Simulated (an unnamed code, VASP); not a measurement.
## Ge2Pd2C in VASP and in the unnamed code

INCAR

```
SYSTEM = Ge2Pd2C
PREC = Accurate
ENCUT = 700
EDIFF = 1E-6
ISMEAR = -1
SIGMA = 0.1
LREAL = .False.
LASPH = .True.
NELM = 200
ALGO = Normal
ISIF = 2
LWAVE = .False.
LCHARG = .False.
LMAXMIX = 4
LDAU = .True.
LDAUTYPE = 2
LDAUL = -1 2 -1
LDAUU = 0 1.34 0
LDAUJ = 0 0 0
LDAUPRINT = 1
GGA = PS
NBANDS = 42
GGA_COMPAT = .False.
```

The input KPOINTS:

```
regular mesh
0
Gamma
  7 7 3
  0 0 0
```

Contents of POSCAR:

```
Ge2Pd2C
1.0
    1.5730220000      2.7245510000      0.0000000000
   -1.5730220000      2.7245510000      0.0000000000
    0.0000000000      0.0000000000      7.9077860000
Ge Pd C
2 2 1
Direct
    0.3333000000      0.3334000000      0.8343000000
    0.6667000000      0.6666000000      0.1657000000
    0.3333000000      0.3334000000      0.3547500000
    0.6667000000      0.6666000000      0.6452500000
    0.0000000000      0.0000000000      0.5000000000
```

Input for the unnamed code:

```yaml
crystal:
  lattice:
    - [1.573022, 2.724551, 0.0]
    - [-1.573022, 2.724551, 0.0]
    - [0.0, 0.0, 7.907786]
  atoms:
    - { symbol: Ge, position: [0.3333, 0.3334, 0.8343] }
    - { symbol: Ge, position: [0.6667, 0.6666, 0.1657] }
    - { symbol: Pd, position: [0.3333, 0.3334, 0.35475] }
    - { symbol: Pd, position: [0.6667, 0.6666, 0.64525] }
    - { symbol: C, position: [0.0, 0.0, 0.5] }
  symmetry: { tolerance: 0.0003 }
kpoints:
  mp_grid: { grid: [7, 7, 3], shift: [0, 0, 0] }
magnetization:
  spin_polarized: false
scf:
  occupations: { method: fermi_dirac }
  initial_density: { chi_scale: 0.1 }
hamiltonian:
  pseudopotentials: { kind: paw }
  xc: pbesol
  hubbard:
    projectors: all-electron-ortho-atomic
    sites: [{ species: Pd, l: d, u_eff: 1.34 }]
basis:
  ecutwfc: 420
output:
  forces: true
  stress: true
  eigenvalues: true
```

Alike in both runs: task single point; functional PBEsol; k mesh 7 × 7 × 3; no spin polarisation; Hubbard terms Pd d U = 1.34 eV.

|  | VASP | unnamed code |
| --- | --- | --- |
| version | VASP 6.6.1 | unnamed code |
| potentials or method | VASP PAW PBE potentials, release 64 (Ge_d, Pd_sv_GW, C) | PAW plane waves |
| plane-wave cutoff (eV) | 700 | 420 |
| occupations | fermi-dirac, width 0.1 eV | fermi-dirac |
| valence electrons in the cell | 68 | 68 |

|  | VASP | unnamed code | unnamed code less VASP |
| --- | --- | --- | --- |
| gap on the k mesh at the Fermi level (eV) | none | none | - |
| pressure (GPa) | 27.9 | 28.4 | +0.52 |
| traceless stress, the component that is largest in VASP (GPa) | 0.71 | 0.51 | -0.200 |
| rms of the force components (eV/Å) | 1.595 | 1.569 | -0.0259 |

VASP's potentials were made for PBE, not for PBEsol. The programs project onto different local orbitals, so the same U acts differently, and such runs can settle in different states. Atom by atom the forces differ by 0.038 eV/Å (rms over components). A gap of «none» marks a metal or a gap that the smearing closes. The unnamed code's warnings: filled band counts differ across k points, structure snapped to symmetry.
